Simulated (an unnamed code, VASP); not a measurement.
# MoS2: VASP beside the unnamed code

INCAR

```
SYSTEM = MoS2
PREC     = Accurate       ! precision mode
ENCUT    = 520            ! plane-wave cutoff, eV
EDIFF    = 1E-6           ! SCF threshold, eV
ISMEAR   = -1             ! smearing method
SIGMA    = 0.05           ! smearing width, eV
LREAL    = .False.        ! projectors in reciprocal space
LASPH    = .True.         ! aspherical terms in the spheres
NELM     = 100            ! most SCF steps
ALGO     = Normal         ! electronic algorithm
ISIF     = 2              ! what is computed and relaxed
LWAVE    = .False.        ! write WAVECAR
LCHARG   = .True.         ! write CHGCAR
GGA      = PS             ! functional
LELF     = .True.         ! ELF
LVHAR    = .True.       
NBANDS   = 20             ! bands
```

Contents of KPOINTS:

```
regular mesh
0
Gamma
  13 13 13
  0 0 0
```

The input POSCAR:

```
MoS2
1.0
    1.5919741743      0.9191267181      6.1638830361
   -1.5919741743      0.9191267181      6.1638830361
    0.0000000000     -1.8382534361      6.1638830361
Mo S
1 2
Direct
    0.0000000000      0.0000000000      0.0000000000
    0.7484000000      0.7484000000      0.7484000000
    0.5849000000      0.5849000000      0.5849000000
```

Input for the unnamed code:

```yaml
crystal:
  lattice:
    - [1.5919741743, 0.9191267181, 6.1638830361]
    - [-1.5919741743, 0.9191267181, 6.1638830361]
    - [0.0, -1.8382534361, 6.1638830361]
  atoms:
    - { symbol: Mo, position: [0.0, 0.0, 0.0] }
    - { symbol: S, position: [0.7484, 0.7484, 0.7484] }
    - { symbol: S, position: [0.5849, 0.5849, 0.5849] }
kpoints:
  mp_grid: { grid: [13, 13, 13] }
  band_path:
    path:
      - [0.0, 0.0, 0.0]
      - [0.5, 0.5, 0.5]
      - [0.8185098338, 0.1814901662, 0.5]
      - [0.5, -0.1814901662, 0.1814901662]
      - [0.5, 0.0, 0.0]
      - [0.0, 0.0, 0.0]
      - [0.3407450831, -0.3407450831, 0.0]
      - [0.6592549169, 0.0, 0.3407450831]
      - [0.5, 0.0, 0.5]
    npoints: 5
scf:
  occupations: { method: fermi_dirac, width: 0.05 }
hamiltonian:
  xc: pbesol
  pseudopotentials: { kind: all_electron, lapw: { basis_error: 0.0005 } }
output:
  forces: true
  stress: true
  eigenvalues: true
```

Change from the starting cell: volume scaled by 1.02.

Alike in both runs: task single point; functional PBEsol; k mesh 13 × 13 × 13; occupations fermi-dirac, width 0.05 eV; no spin polarisation.

|  | VASP | unnamed code |
| --- | --- | --- |
| version | VASP 6.6.1 | unnamed code |
| potentials or method | VASP PAW PBE potentials, release 64 (Mo_sv, S), cutoff 520 eV | all-electron LAPW, scalar-relativistic |

VASP gave:

```
pressure (GPa)                                                : 1.0
traceless stress, the component that is largest in VASP (GPa) : 4.79
rms of the force components (eV/Å)                            : 0.306
```

Question: Estimate the unnamed code's values.

Answer: Pressure (GPa): 1.0; traceless stress, the component that is largest in VASP (GPa): 4.81; rms of the force components (eV/Å): 0.306.

VASP's potentials were made for PBE, not for PBEsol. Atom by atom the forces differ by 0.000 eV/Å (rms over components). The unnamed code ran all-electron here, and VASP with PAW potentials.

Time and hardware:

|  | VASP | unnamed code |
| --- | --- | --- |
| wall time | not given | 139 s |
| run on | 1 core | 1 thread |
| processor | AMD EPYC 9R14 (Zen 4) | Intel Xeon Platinum 8488C (Sapphire Rapids) |
| launch command | `mpirun -np 1 vasp_std > vasp.out` | `dft run input.yaml --threads 1 --pin off --max-ram 6144MiB --backend cpu --events-out ev --progress --plain --runs-dir out` |

Each run was timed once on a shared host, so it is rough. A time includes anything else that the run computed. The unnamed code was a development build. These times show the scale of the cost.
